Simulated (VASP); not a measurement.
# Te (Pmma) in VASP: single point with PBE

Aim: the single point of Te with PBE.

Program: VASP 6.6.1. These are calculated values, not measurements. Logs are shortened: lines on timing, memory, paths and dates and some standing lists are left out, and cuts for length are marked.

### 1 The cell of the first run

The structure is orthorhombic, space group Pmma (No. 51). Conventional cell: a = 9.214 Å, b = 3.152 Å, c = 4.457 Å, α = 90.00°, β = 90.00°, γ = 90.00°. Within 4.1 Å of Te (site symmetry 2/m) lie 6 Te at 3.14 to 3.27 Å. Te (site symmetry mm2) has 6 Te at 3.14 to 3.27 Å within 4.1 Å.

### 2 Single point, PBE

Input file INCAR:

```
SYSTEM = Te
  PREC = Accurate
  ENCUT = 500
  EDIFF = 1E-6
  ISMEAR = 0
  SIGMA = 0.01
  LREAL = .False.
  LASPH = .True.
  NELM = 120
  ALGO = Normal
  ISIF = 2
  LWAVE = .False.
  LCHARG = .False.
  GGA = PE
  NBANDS = 20
  GGA_COMPAT = .False.
```

Input file KPOINTS:

```
Automatic mesh
0
Gamma
  2 4 3
  0 0 0
```

Input file POSCAR:

```
Te
1.0
    9.2140158900      0.0000000000      0.0000000000
    0.0000000000      3.1522016400      0.0000000000
    0.0000000000      0.0000000000      4.4566412000
Te
4
Direct
    0.5000000000      0.5000000000      0.0000000000
    0.0000000000      0.5000000000      0.0000000000
    0.2500000000      0.5000000000      0.4793769000
    0.7500000000      0.5000000000      0.5206231000
```

Potentials or basis: VASP PAW PBE potentials, release 64 (Te).

Command:

```bash
> cat potpaw_PBE.64/Te/POTCAR > POTCAR
> mpirun -np 1 vasp_std > vasp.out
```

OUTCAR:

```text
SYSTEM = Te
   PREC = Accurate
   ENCUT = 500
   EDIFF = 1E-6
   ISMEAR = 0
   LREAL = .False.
   LASPH = .True.
   NELM = 120
   ISIF = 2
   GGA = PE

 ion  position               nearest neighbor table
   1  0.500  0.500  0.000-   3 3.14   4 3.14   4 3.27   3 3.27
   2  0.000  0.500  0.000-   3 3.14   4 3.14   4 3.27   3 3.27
   3  0.250  0.500  0.479-   1 3.14   2 3.14   1 3.27   2 3.27
   4  0.750  0.500  0.521-   1 3.14   2 3.14   1 3.27   2 3.27

  LATTYP: Found a simple orthorhombic cell.
 ALAT       =     3.1522016400
 B/A-ratio  =     1.4138185652
 C/A-ratio  =     2.9230413985

  Lattice vectors:

 A1 = (   0.0000000000,   3.1522016400,   0.0000000000)
 A2 = (   0.0000000000,   0.0000000000,   4.4566412000)
 A3 = (   9.2140158900,   0.0000000000,   0.0000000000)

Analysis of symmetry for initial positions (statically):
=====================================================================
 Subroutine PRICEL returns:
 Original cell was already a primitive cell.

 Routine SETGRP: Setting up the symmetry group for a
 simple orthorhombic supercell.

 Subroutine GETGRP returns: Found  8 space group operations
 (whereof  4 operations were pure point group operations)
 out of a pool of  8 trial point group operations.

The static configuration has the point symmetry C_2h.
 The point group associated with its full space group is D_2h.

Analysis of symmetry for dynamics (positions and initial velocities):
=====================================================================
 Subroutine PRICEL returns:
 Original cell was already a primitive cell.

 Routine SETGRP: Setting up the symmetry group for a
 simple orthorhombic supercell.

 Subroutine GETGRP returns: Found  8 space group operations
 (whereof  4 operations were pure point group operations)
 out of a pool of  8 trial point group operations.

The dynamic configuration has the point symmetry C_2h.
 The point group associated with its full space group is D_2h.

 Subroutine INISYM returns: Found  8 space group operations
 (whereof  4 operations are pure point group operations),
 and found     1 'primitive' translations

----------------------------------------------------------------------------------------

                                     Primitive cell

  volume of cell :     129.4406

  direct lattice vectors                    reciprocal lattice vectors
     9.214015890  0.000000000  0.000000000     0.108530310  0.000000000  0.000000000
     0.000000000  3.152201640  0.000000000     0.000000000  0.317238589  0.000000000
[... 77 lines left out ...]
   LREAL  =      F    real-space projection
   EDIFFG = 0.1E-04   stopping-criterion for IOM
   NSW    =      0    number of steps for IOM
   IBRION =     -1    ionic relax: 0-MD 1-quasi-New 2-CG
   NFREE  =      0    steps in history (QN), initial steepest desc. (CG)
   ISIF   =      2    stress and relaxation
   ISYM   =      2    0-nonsym 1-usesym 2-fastsym
   POTIM  = 0.5000    time-step for ionic-motion
   TEBEG  =    0.0;   TEEND  =   0.0 temperature during run
   PSTRESS=    0.0 pullay stress
   NELECT =      24.0000    total number of electrons
   NUPDOWN=      -1.0000    fix difference up-down
   EMIN   =  10.00;   EMAX   =-10.00  energy-range for DOS
   EFERMI =   0.00;   METHOD = LEGACY
   ISMEAR =     0;   SIGMA  =   0.01  broadening in eV -4-tet -1-fermi 0-gaus
   EFERMI_NEDOS =   21; number of points for ismear=-14 and -15
   IALGO  =     38    algorithm
   IMIX   =      4    mixing-type and parameters
     AMIX     =   0.40;   BMIX     =  1.00
     AMIX_MAG =   1.60;   BMIX_MAG =  1.00
  volume/ion in A,a.u.               =      32.36       218.38
  Fermi-wavevector in a.u.,A,eV,Ry     =   0.933516  1.764089 11.856823  0.871452
  Thomas-Fermi vector in A             =   2.060225
   LORBIT       =      0    0 simple, 1 ext, 2 COOP (PROOUT), +10 PAW based schemes
   GGA     = PE    functional components
   LHFCALC =     F    Hartree Fock is set to
   AEXX    =    0.0000 exact exchange contribution
   IVDW    =     0    specifies the selected vdW correction
   LEPSILON=     F    determine dielectric tensor
   LRPA    =     F    only Hartree local field effects (RPA)
 non-spin polarized calculation
 Gauss-broadening in eV      SIGMA  =   0.01
  energy-cutoff  :      500.00
  volume of cell :      129.44
 maximum number of plane-waves:      3308
 NGX is ok and might be reduce to    70

 number of electron      23.9999998 magnetization

 Free energy of the ion-electron system (eV)
  ---------------------------------------------------
  ext. energy  EPLUGINS =         0.00000000
  ---------------------------------------------------
  free energy    TOTEN  =       -12.46656629 eV

  energy without entropy =      -12.46656629  energy(sigma->0) =      -12.46656629

 E-fermi :   6.1235     XC(G=0):  -9.3277

 val. band max:        6.0306480573   @ k =   0.5000   0.2500   0.0000
 cond. band min:       6.3562775810   @ k =   0.5000   0.2500   0.3333
 fundamental gap:      0.3256295237
 Fermi energy:         6.1234694135

 k-point     1 :       0.0000    0.0000    0.0000
  band No.  band energies     occupation
      1      -7.1248      2.00000
      2      -5.7788      2.00000
      3      -5.7751      2.00000
      4      -3.6739      2.00000
      5       1.8842      2.00000
      6       2.2407      2.00000
[... 265 lines left out ...]
     19      10.6008      0.00000
     20      10.6008      0.00000

------------------------ aborting loop because EDIFF is reached ----------------------------------------

  FORCE on cell =-STRESS in cart. coord.  units (eV):
  Direction    XX          YY          ZZ          XY          YZ          ZX
  --------------------------------------------------------------------------------------
  -------------------------------------------------------------------------------------
  Total       -2.0438140      4.6335068     -1.6554353      0.0000000      0.0000000     -0.0000000
  in kB      -25.2977174     57.3521585    -20.4904816      0.0000000      0.0000000     -0.0000000
  external PRESSURE =       3.8546531 kB  Pullay stress =       0.0000000 kB

 VOLUME and BASIS-vectors are now :
 -----------------------------------------------------------------------------
  energy-cutoff  :      500.00
  volume of cell :      129.44
      direct lattice vectors                 reciprocal lattice vectors
     9.214015890  0.000000000  0.000000000     0.108530310  0.000000000  0.000000000
     0.000000000  3.152201640  0.000000000     0.000000000  0.317238589  0.000000000
     0.000000000  0.000000000  4.456641200     0.000000000  0.000000000  0.224384229

 POSITION                                       TOTAL-FORCE (eV/Angst)
 -----------------------------------------------------------------------------------
      4.60701      1.57610      0.00000         0.000000      0.000000      0.000000
      0.00000      1.57610      0.00000         0.000000      0.000000      0.000000
      2.30350      1.57610      2.13641         0.000000      0.000000      0.000431
      6.91051      1.57610      2.32023         0.000000      0.000000     -0.000431
 -----------------------------------------------------------------------------------
    total drift:                                0.000000     -0.000000     -0.000000

  FREE ENERGIE OF THE ION-ELECTRON SYSTEM (eV)
  ---------------------------------------------------
  free  energy   TOTEN  =       -12.4665662851 eV

  energy  without entropy=      -12.4665662851  energy(sigma->0) =      -12.46656629
```

stdout:

```text
POSCAR found type information on POSCAR Te
 POSCAR found :  1 types and       4 ions
 scaLAPACK will be used
 LDA part: xc-table for (Slater+PW92), standard interpolation
 POSCAR, INCAR and KPOINTS ok, starting setup
 FFT: planning ... GRIDC
 FFT: planning ... GRID_SOFT
 FFT: planning ... GRID
 WAVECAR not read
 entering main loop
```

Wall time 20 s (1 thread of AMD EPYC 7R43 (Zen 3), shared host); peak memory 0.19 GiB.

Results:

| Item | Value |
| --- | --- |
| Free energy | -12.4666 eV |
| Pressure | 0.4 GPa |
| Band gap on the k mesh | zero (bands 12 and 13 overlap by 3.09 eV) |

Stress tensor (GPa, compression positive):
```
-2.53  0.00  0.00
 0.00  5.74  0.00
 0.00  0.00 -2.05
```

Levels at points of the mesh, in eV from the Fermi level:
| k point | band 10 | band 11 | band 12 | band 13 | band 14 | band 15 |
| --- | --- | --- | --- | --- | --- | --- |
| (0.00, 0.00, 0.00) | -1.94 | 1.43 | 1.60 | 1.94 | 2.53 | 3.11 |
| (0.50, 0.00, 0.00) | -0.21 | 0.25 | 0.25 | 2.26 | 2.26 | 3.86 |
| (0.00, 0.50, 0.00) | -2.37 | -0.55 | -0.53 | -0.20 | -0.18 | 2.89 |
| (0.50, 0.50, 0.00) | -2.08 | -1.68 | -1.68 | 1.33 | 1.33 | 1.92 |

Caveat: the k points lie up to 0.50 Å⁻¹ apart, too coarse for converged energies and pressures of a metal; spin-orbit coupling is left out, which moves the levels of the heavy elements.

The gap in the log of VASP goes by the Fermi energy; the results here count the filled bands.